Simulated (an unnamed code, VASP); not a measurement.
## Sr2Os in VASP and in the unnamed code

Contents of INCAR:

```
SYSTEM = Sr2Os
  PREC = Accurate
  ENCUT = 520
  EDIFF = 1E-7
  ISMEAR = 0
  SIGMA = 0.1
  LREAL = .FALSE.
  LASPH = .TRUE.
  NELM = 60
  ALGO = Normal
  ISIF = 2
  LWAVE = .FALSE.
  LCHARG = .FALSE.
  GGA = PE
  NBANDS = 21
```

Contents of KPOINTS:

```
Automatic mesh
0
G
  4 4 4
  0 0 0
```

POSCAR

```
Sr2Os
1.0
    0.0000000000      3.6943734200      3.6943734200
    3.6943734200      0.0000000000      3.6943734200
    3.6943734200      3.6943734200      0.0000000000
Sr Os
2 1
Direct
    0.7500000000      0.7500000000      0.7500000000
    0.2500000000      0.2500000000      0.2500000000
    0.0000000000      0.0000000000      0.0000000000
```

Input for the unnamed code:

```yaml
crystal:
  lattice:
    - [0.0, 3.69437342, 3.69437342]
    - [3.69437342, 0.0, 3.69437342]
    - [3.69437342, 3.69437342, 0.0]
  atoms:
    - { symbol: Sr, position: [0.75, 0.75, 0.75] }
    - { symbol: Sr, position: [0.25, 0.25, 0.25] }
    - { symbol: Os, position: [0.0, 0.0, 0.0] }
basis:
  ecutwfc: 420
kpoints:
  mp_grid: { grid: [4, 4, 4] }
hamiltonian:
  xc: pbe
scf:
  occupations: { method: gaussian, width: 0.1 }
  lower_state_search: "off"
output:
  forces: true
  stress: true
  eigenvalues: true
```

Change from the starting cell: species swapped into the Ca2Sn type (Fm-3m, No. 225).

Alike in both runs: task single point; functional PBE; k mesh 4 × 4 × 4; occupations gaussian, width 0.1 eV; no spin polarisation.

```csv
,VASP,unnamed code
version,VASP 6.6.1,unnamed code
potentials or method,"VASP PAW PBE potentials, release 64 (Sr_sv, Os)","scalar-relativistic, plane waves, PAW"
plane-wave cutoff (eV),520,420
valence electrons in the cell,28,36
```

The unnamed code gave:

* gap on the k mesh at the Fermi level (eV): none
* pressure (GPa): -1.8

Q: What did VASP give for the same quantities?

A: gap on the k mesh at the Fermi level (eV): none; pressure (GPa): -1.6.

A gap of «none» marks a metal or a gap that the smearing closes. VASP's potentials hold 28 valence electrons a cell and the unnamed code's 36, so a difference there can come from the potentials and not from the codes.

The k mesh is coarse, so the values compare programs but aren't converged. Neither program's run includes spin-orbit coupling.

How long it took:

- unnamed code: 1.5 s of wall time on 1 thread of an Arm Neoverse V1, started by `dft run input.yaml --threads 1 --pin off --max-ram 2048MiB --backend cpu --events-out ev --progress --plain --runs-dir out`.

Each run was timed once on a shared host, so it is rough. A run may also have computed things that aren't shown. The unnamed code was a development build.
